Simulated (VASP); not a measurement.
Crystal: Ti.

```
CELL_PARAMETERS angstrom
0.00000 1.95969 1.95969
1.95969 0.00000 1.95969
1.95969 1.95969 0.00000
ATOMIC_POSITIONS crystal
Ti 0.00000 0.00000 0.00000
```

This isn't the form of Ti at room conditions, which is hcp.

Base run:

- Program: VASP 6.6.1
- Functional: LDA
- Potentials or basis: VASP PAW LDA potentials, release 64 (Ti_sv)
- Cutoff: 520 eV
- k mesh: 22 × 22 × 22
- Occupations: gaussian, width 0.15 eV
- Spin: collinear spin
- Starting moments: [0.875] μB
- Fixed moment: 0.875 μB

Its results: pressure 11.7 GPa; site moments Ti +0.64 μB.

Question: The run is repeated on the same cell with these changes: fixed moment from 0.875 μB to 0.625 μB; moments at the start from [0.88] to [0.62]. What comes out?

Answer: Pressure 10.0 GPa; site moments Ti +0.45 μB.

Caveats: the cell stands under pressure; the total moment is fixed, so each spin has its own Fermi level and the state may be an excited one.

Timing: of two timed runs behind this (LDA single point), the shorter took 71 s of wall time and the longer 80 s, on one MPI rank of Intel Xeon 6975P-C (Granite Rapids). Launch command: `mpirun -np 1 vasp_std > vasp.out`. The hosts were shared with other jobs, which can slow a run.
